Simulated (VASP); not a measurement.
# Co (Cmce) in VASP: relaxation of cell and atoms with r2SCAN

Aim: the relaxation of cell and atoms of Co with r2SCAN.

Program: VASP 6.6.1. These are calculated values, not measurements. Logs are shortened: lines on timing, memory, paths and dates and some standing lists are left out, and cuts for length are marked.

**1. The cell of the first run**

Symmetry: Cmce, No. 64, orthorhombic system. Conventional cell: a = 4.674 Å, b = 3.089 Å, c = 6.301 Å, α = 90.00°, β = 90.00°, γ = 90.00°. Within 2.3 Å of Co (site symmetry m) lie 3 Co at 1.74 to 2.28 Å.

**2. Relaxation of cell and atoms, r2SCAN, collinear spin, ferromagnetic start**

File POSCAR:

```
Co
1.0
    2.3371579601     -1.5446826214      0.0000000000
    2.3371579601      1.5446826214      0.0000000000
    0.0000000000      0.0000000000      6.3011453754
Co
4
Direct
    0.8500000000      0.1500000000      0.1170000000
    0.6500000000      0.3500000000      0.6170000000
    0.1500000000      0.8500000000      0.8830000000
    0.3500000000      0.6500000000      0.3830000000
```

File INCAR.step1:

```
PREC     = Accurate       # precision mode
ENCUT    = 600            # plane-wave cutoff, eV
ISMEAR   = 0              # smearing method
SIGMA    = 0.1            # smearing width, eV
LREAL    = F              # projectors in reciprocal space
LASPH    = T              # aspherical terms in the spheres
NELM     = 150            # most SCF steps
ISPIN    = 2              # spin polarisation
MAGMOM   = 1.88 1.88 1.88 1.88 # initial moments
LMAXMIX  = 4              # l up to which the mixer works
GGA      = PE             # functional
ALGO     = Normal         # electronic algorithm
EDIFF    = 1E-4           # SCF threshold, eV
LWAVE    = T              # write WAVECAR
LCHARG   = F              # write CHGCAR
```

File INCAR.step2:

```
PREC     = Accurate       # precision mode
ENCUT    = 600            # plane-wave cutoff, eV
EDIFF    = 1E-7           # SCF threshold, eV
ISMEAR   = 0              # smearing method
SIGMA    = 0.1            # smearing width, eV
LREAL    = F              # projectors in reciprocal space
LASPH    = T              # aspherical terms in the spheres
NELM     = 150            # most SCF steps
ALGO     = Normal         # electronic algorithm
ISIF     = 3              # what is computed and relaxed
LWAVE    = F              # write WAVECAR
LCHARG   = F              # write CHGCAR
ISPIN    = 2              # spin polarisation
MAGMOM   = 1.88 1.88 1.88 1.88 # initial moments
LORBIT   = 11             # projections on sites
LMAXMIX  = 4              # l up to which the mixer works
METAGGA  = R2SCAN         # meta-GGA
LMIXTAU  = T            
IBRION   = 2              # ionic algorithm
NSW      = 90             # ionic steps
EDIFFG   = -0.04          # ionic threshold
ISTART   = 1
```

File KPOINTS:

```
regular mesh
0
Gamma
  6 6 4
```

Potentials or basis: VASP PAW PBE potentials, release 64 (Co).

The run is started by

```sh
$ cat potpaw_PBE.64/Co/POTCAR > POTCAR
$ cp INCAR.step1 INCAR
$ mpirun -np 1 vasp_std > vasp.out
$ cp INCAR.step2 INCAR
$ mpirun -np 1 vasp_std > vasp.out
```

OUTCAR:

```text
PREC = Accurate
   ENCUT = 600
   EDIFF = 1E-7
   ISMEAR = 0
   LREAL = F
   LASPH = T
   NELM = 150
   ISIF = 3
   ISPIN = 2
   LORBIT = 11
   METAGGA = R2SCAN
   IBRION = 2
   NSW = 90
   EDIFFG = -0.04
   ISTART = 1

 ion  position               nearest neighbor table
   1  0.850  0.150  0.117-   3 1.74   4 2.28   4 2.28   3 2.62   3 2.83   3 2.83   4 2.88   4 2.88

   2  0.650  0.350  0.617-   4 1.74   3 2.28   3 2.28   4 2.62   4 2.83   4 2.83   3 2.88   3 2.88

   3  0.150  0.850  0.883-   1 1.74   2 2.28   2 2.28   1 2.62   1 2.83   1 2.83   2 2.88   2 2.88

   4  0.350  0.650  0.383-   2 1.74   1 2.28   1 2.28   2 2.62   2 2.83   2 2.83   1 2.88   1 2.88

  LATTYP: Found a base centered orthorhombic cell.
 ALAT       =     3.0893652428
 B/A-ratio  =     1.5130344109
 C/A-ratio  =     2.0396246090

  Lattice vectors:

 A1 = (  -2.3371579601,  -1.5446826214,   0.0000000000)
 A2 = (   2.3371579601,  -1.5446826214,   0.0000000000)
 A3 = (   0.0000000000,   0.0000000000,   6.3011453754)

Analysis of symmetry for initial positions (statically):
=====================================================================
 Subroutine PRICEL returns:
 Original cell was already a primitive cell.

 Routine SETGRP: Setting up the symmetry group for a
 base centered orthorhombic supercell.

 Subroutine GETGRP returns: Found  8 space group operations
 (whereof  4 operations were pure point group operations)
 out of a pool of  8 trial point group operations.

The static configuration has the point symmetry C_2h.
 The point group associated with its full space group is D_2h.

Analysis of symmetry for dynamics (positions and initial velocities):
=====================================================================
 Subroutine PRICEL returns:
 Original cell was already a primitive cell.

 Routine SETGRP: Setting up the symmetry group for a
 base centered orthorhombic supercell.

 Subroutine GETGRP returns: Found  8 space group operations
 (whereof  4 operations were pure point group operations)
 out of a pool of  8 trial point group operations.

The dynamic configuration has the point symmetry C_2h.
 The point group associated with its full space group is D_2h.

Analysis of structural, dynamic, and magnetic symmetry:
=====================================================================
 Subroutine PRICEL returns:
 Original cell was already a primitive cell.

 Routine SETGRP: Setting up the symmetry group for a
 base centered orthorhombic supercell.

 Subroutine GETGRP returns: Found  8 space group operations
 (whereof  4 operations were pure point group operations)
 out of a pool of  8 trial point group operations.

The overall configuration has the point symmetry C_2h.
 The point group associated with its full space group is D_2h.

 Subroutine INISYM returns: Found  8 space group operations
 (whereof  4 operations are pure point group operations),
 and found     1 'primitive' translations

----------------------------------------------------------------------------------------

                                     Primitive cell

  volume of cell :      45.4964

  direct lattice vectors                    reciprocal lattice vectors
     2.337157960 -1.544682621  0.000000000     0.213935048 -0.323691089  0.000000000
     2.337157960  1.544682621  0.000000000     0.213935048  0.323691089  0.000000000
     0.000000000  0.000000000  6.301145375     0.000000000  0.000000000  0.158701306

  length of vectors
     2.801490984  2.801490984  6.301145375     0.388000162  0.388000162  0.158701306

  position of ions in fractional coordinates (direct lattice)
     0.850000000  0.150000000  0.117000000
     0.650000000  0.350000000  0.617000000
     0.150000000  0.850000000  0.883000000
     0.350000000  0.650000000  0.383000000

  ion indices of the primitive-cell ions
   primitive index   ion index
                 1           1
                 2           2
                 3           3
                 4           4

----------------------------------------------------------------------------------------

 KPOINTS: regular mesh

Automatic generation of k-mesh.
 Grid dimensions read from file:
 generate k-points for:    6    6    4

 Generating k-lattice:

  Cartesian coordinates                     Fractional coordinates (reciprocal lattice)
     0.035655841 -0.053948515  0.000000000     0.166666667  0.000000000  0.000000000
     0.035655841  0.053948515  0.000000000     0.000000000  0.166666667  0.000000000
     0.000000000  0.000000000  0.039675326     0.000000000  0.000000000  0.250000000

  Length of vectors
     0.064666694  0.064666694  0.039675326

  Shift w.r.t. Gamma in fractional coordinates (k-lattice)
     0.000000000  0.000000000  0.000000000

 Subroutine IBZKPT returns following result:
 ===========================================

 Found     39 irreducible k-points:

 Following reciprocal coordinates:
            Coordinates               Weight
  0.000000  0.000000  0.000000      1.000000
  0.166667  0.000000  0.000000      4.000000
  0.333333  0.000000  0.000000      4.000000
  0.500000  0.000000  0.000000      2.000000
  0.166667  0.166667  0.000000      2.000000
  0.333333  0.166667  0.000000      4.000000
[... 16 lines left out ...]
  0.333333  0.333333  0.250000      4.000000
  0.500000  0.333333  0.250000      8.000000
 [... further k-points ...]
   k-points           NKPTS =     39   k-points in BZ     NKDIM =     39   number of bands    NBANDS=     26
   number of dos      NEDOS =    301   number of ions     NIONS =      4
   total plane-waves  NPLWV =  28800
   dimension x,y,z NGX =    24 NGY =   24 NGZ =   50
   dimension x,y,z NGXF=    48 NGYF=   48 NGZF=  100
   ions per type =               4
   NGX,Y,Z   is equivalent  to a cutoff of  14.24, 14.24, 13.19 a.u.
   NGXF,Y,Z  is equivalent  to a cutoff of  28.48, 28.48, 26.38 a.u.
 SYSTEM =  unknown system
   PREC   = accura    normal or accurate (medium, high low for compatibility)
   ISTART =      1    job   : 0-new  1-cont  2-samecut
   ICHARG =      0    charge: 1-file 2-atom 10-const
   ISPIN  =      2    spin polarized calculation?
   LNONCOLLINEAR =      F non collinear calculations
   LSORBIT =      F    spin-orbit coupling
   LASPH  =      T    aspherical Exc in radial PAW
   ENCUT  =  600.0 eV  44.10 Ry    6.64 a.u.   5.60  5.60 12.58*2*pi/ulx,y,z
   NELM   =    150;   NELMIN=  2; NELMDL=  0     # of ELM steps
   EDIFF  = 0.1E-06   stopping-criterion for ELM
   LREAL  =      F    real-space projection
   EDIFFG = -.4E-01   stopping-criterion for IOM
   NSW    =     90    number of steps for IOM
   IBRION =      2    ionic relax: 0-MD 1-quasi-New 2-CG
   NFREE  =      1    steps in history (QN), initial steepest desc. (CG)
   ISIF   =      3    stress and relaxation
   ISYM   =      2    0-nonsym 1-usesym 2-fastsym
   POTIM  = 0.5000    time-step for ionic-motion
   TEBEG  =    0.0;   TEEND  =   0.0 temperature during run
   PSTRESS=    0.0 pullay stress
   NELECT =      36.0000    total number of electrons
   NUPDOWN=      -1.0000    fix difference up-down
   EMIN   =  10.00;   EMAX   =-10.00  energy-range for DOS
   EFERMI =   0.00;   METHOD = LEGACY
   ISMEAR =     0;   SIGMA  =   0.10  broadening in eV -4-tet -1-fermi 0-gaus
   EFERMI_NEDOS =   21; number of points for ismear=-14 and -15
   IALGO  =     38    algorithm
   IMIX   =      4    mixing-type and parameters
     AMIX     =   0.40;   BMIX     =  1.00
     AMIX_MAG =   1.60;   BMIX_MAG =  1.00
  volume/ion in A,a.u.               =      11.37        76.76
  Fermi-wavevector in a.u.,A,eV,Ry     =   1.514201  2.861424 31.195482  2.292803
  Thomas-Fermi vector in A             =   2.623890
   LORBIT       =     11    0 simple, 1 ext, 2 COOP (PROOUT), +10 PAW based schemes
   METAGGA = R2SCAN    functional components
   LHFCALC =     F    Hartree Fock is set to
   AEXX    =    0.0000 exact exchange contribution
   IVDW    =     0    specifies the selected vdW correction
   LEPSILON=     F    determine dielectric tensor
   LRPA    =     F    only Hartree local field effects (RPA)
 conjugate gradient relaxation of ions
 spin polarized calculation
 Gauss-broadening in eV      SIGMA  =   0.10
  energy-cutoff  :      600.00
  volume of cell :       45.50
 maximum number of plane-waves:      1538
 NGX is ok and might be reduce to    24

--------------------------------------- Ionic step        1  -------------------------------------------

 number of electron      36.0000005 magnetization       7.2491043

 Free energy of the ion-electron system (eV)
  ---------------------------------------------------
  ext. energy  EPLUGINS =         0.00000000
  ---------------------------------------------------
  free energy    TOTEN  =       -47.24556533 eV

  energy without entropy =      -47.22675557  energy(sigma->0) =      -47.23616045

------------------------ aborting loop because EDIFF is reached ----------------------------------------

  FORCE on cell =-STRESS in cart. coord.  units (eV):
  Direction    XX          YY          ZZ          XY          YZ          ZX
  --------------------------------------------------------------------------------------
  -------------------------------------------------------------------------------------
  Total       -9.3569609     11.0716628     26.5445689      0.0000000      0.0000000      0.0000000
  in kB     -329.5099811    389.8940531    934.7800538      0.0000000      0.0000000      0.0000000
  external PRESSURE =     331.7213753 kB  Pullay stress =       0.0000000 kB
[... 95 lines left out ...]
  FREE ENERGIE OF THE ION-ELECTRON SYSTEM (eV)
  ---------------------------------------------------
  free  energy   TOTEN  =       -49.9414908814 eV

  energy  without entropy=      -49.9159052040  energy(sigma->0) =      -49.92869804

 E-fermi :   9.7804     XC(G=0): -14.2134

 val. band max:        9.7800327022   @ k =   0.1667   0.1667   0.2500
 cond. band min:       9.7882872325   @ k =   0.5000   0.1667   0.2500
 fundamental gap:      0.0082545303
 Fermi energy:         9.7804351916

 spin component 1

 k-point     1 :       0.0000    0.0000    0.0000
  band No.  band energies     occupation
      1       0.4979      1.00000
      2       2.9979      1.00000
      3       3.4193      1.00000
      4       3.8133      1.00000
      5       4.6553      1.00000
      6       5.0504      1.00000
[... 1385 lines left out ...]
     25      16.9761      0.00000
     26      18.8570      0.00000

 [... further k-points ...]

[... ionic steps 4 to 15 ...]

--------------------------------------- Ionic step       16  -------------------------------------------

 number of electron      36.0000016 magnetization       7.1055135

------------------------ aborting loop because EDIFF is reached ----------------------------------------
[... 71 lines left out ...]
--------------------------------------- Ionic step       18  -------------------------------------------

 number of electron      36.0000006 magnetization       7.0750170

 Free energy of the ion-electron system (eV)
  ---------------------------------------------------
  ext. energy  EPLUGINS =         0.00000000
  ---------------------------------------------------
  free energy    TOTEN  =       -52.95362123 eV

  energy without entropy =      -52.94141481  energy(sigma->0) =      -52.94751802

 E-fermi :  10.8629     XC(G=0): -14.7339

 val. band max:       10.8577768030   @ k =   0.5000   0.5000   0.2500
 cond. band min:      10.8668722537   @ k =   0.5000   0.0000   0.5000
 fundamental gap:      0.0090954508
 Fermi energy:        10.8628620416

 spin component 1

 k-point     1 :       0.0000    0.0000    0.0000
  band No.  band energies     occupation
      1       1.0115      1.00000
      2       3.8819      1.00000
      3       3.8872      1.00000
      4       4.4164      1.00000
      5       5.2302      1.00000
      6       6.1790      1.00000
[... 1418 lines left out ...]
  FREE ENERGIE OF THE ION-ELECTRON SYSTEM (eV)
  ---------------------------------------------------
  free  energy   TOTEN  =       -52.9536212292 eV

  energy  without entropy=      -52.9414148132  energy(sigma->0) =      -52.94751802

 reached required accuracy - stopping structural energy minimisation

 total charge

# of ion       s       p       d       tot
------------------------------------------
    1        0.513   0.574   7.228   8.316
    2        0.513   0.574   7.228   8.316
    3        0.513   0.574   7.228   8.316
    4        0.513   0.574   7.228   8.316
--------------------------------------------------
tot          2.052   2.298  28.913  33.263

 magnetization (x)

# of ion       s       p       d       tot
------------------------------------------
    1       -0.006  -0.063   1.891   1.823
    2       -0.006  -0.063   1.891   1.823
    3       -0.006  -0.063   1.891   1.823
    4       -0.006  -0.063   1.891   1.823
--------------------------------------------------
tot         -0.022  -0.253   7.565   7.290
```

Run time: 2.7 h. Hardware: 1 thread of Oxide Virtual Turin-like, shared host; peak memory 0.25 GiB.

What came out:

```yaml
Free_energy: -52.9536 eV
Relaxed_volume: 10.74 Å³/atom
Relaxed_cell: a = 2.481 Å, b = 2.481 Å, c = 6.978 Å, α = 90.00°, β = 90.00°, γ = 89.88°
Space_group_after_relaxing_to_0.1_Å: Fm-3m (No. 225)
Energy_gained_by_relaxing: 1427.0 meV/atom
Ionic_steps: 18
Pressure_after_relaxing: 0.3 GPa
Largest_force_after_relaxing: 0.033 eV/Å
Net_moment: 7.08 μB per cell
Site_moments: Co +1.82 μB
Valence_electrons_inside_the_program's_atomic_spheres: Co 8.32
```

Forces on the atoms (eV/Å):
```
Co   0.000 -0.021  0.025
Co   0.000  0.021  0.025
Co   0.000  0.021 -0.025
Co   0.000 -0.021 -0.025
```

Step by step:
| step | energy change (eV) | largest force (eV/Å) | pressure (GPa) | volume (Å³) |
| --- | --- | --- | --- | --- |
| 1 | 0.0000 | 8.5219 | 33.17 | 45.50 |
| 2 | -2.5366 | 1.0078 | -13.17 | 60.40 |
| 3 | -2.6959 | 1.1251 | -14.76 | 59.20 |
| 4 | -2.8727 | 1.2149 | -15.86 | 57.98 |
| 5 | -3.7333 | 1.3162 | -12.68 | 51.85 |
| 6 | -3.6595 | 0.9746 | -7.80 | 49.92 |
| 7 | -3.7391 | 1.2327 | -11.72 | 51.36 |
| 8 | -4.8033 | 1.3882 | -5.99 | 46.16 |
| 9 | -5.1646 | 1.3639 | 13.83 | 41.37 |
| 10 | -5.1836 | 1.3728 | 9.07 | 42.19 |
| 11 | -5.4443 | 0.5431 | -3.11 | 44.11 |
| 12 | -5.4448 | 0.5383 | -2.74 | 44.01 |
| 13 | -5.5686 | 0.4938 | 0.12 | 43.28 |
| 14 | -5.6551 | 0.4711 | 3.74 | 42.23 |
| 15 | -5.6984 | 0.1132 | -3.33 | 43.75 |
| 16 | -5.7019 | 0.1712 | -1.74 | 43.41 |
| 17 | -5.7070 | 0.0498 | 1.12 | 42.75 |
| 18 | -5.7081 | 0.0327 | 0.26 | 42.94 |

Final structure:
```yaml
crystal:
  lattice:
    - [1.75603, -1.75232, 0.00000]
    - [1.75603, 1.75232, 0.00000]
    - [0.00000, 0.00000, 6.97795]
  atoms:
    - { symbol: Co, position: [0.74904, 0.25096, 0.12479] }
    - { symbol: Co, position: [0.75096, 0.24904, 0.62479] }
    - { symbol: Co, position: [0.25096, 0.74904, 0.87521] }
    - { symbol: Co, position: [0.24904, 0.75096, 0.37521] }
```

Caveat: the k points lie up to 0.42 Å⁻¹ apart in the final cell; the PAW data sets were made with another functional, which shifts forces and pressure a little.
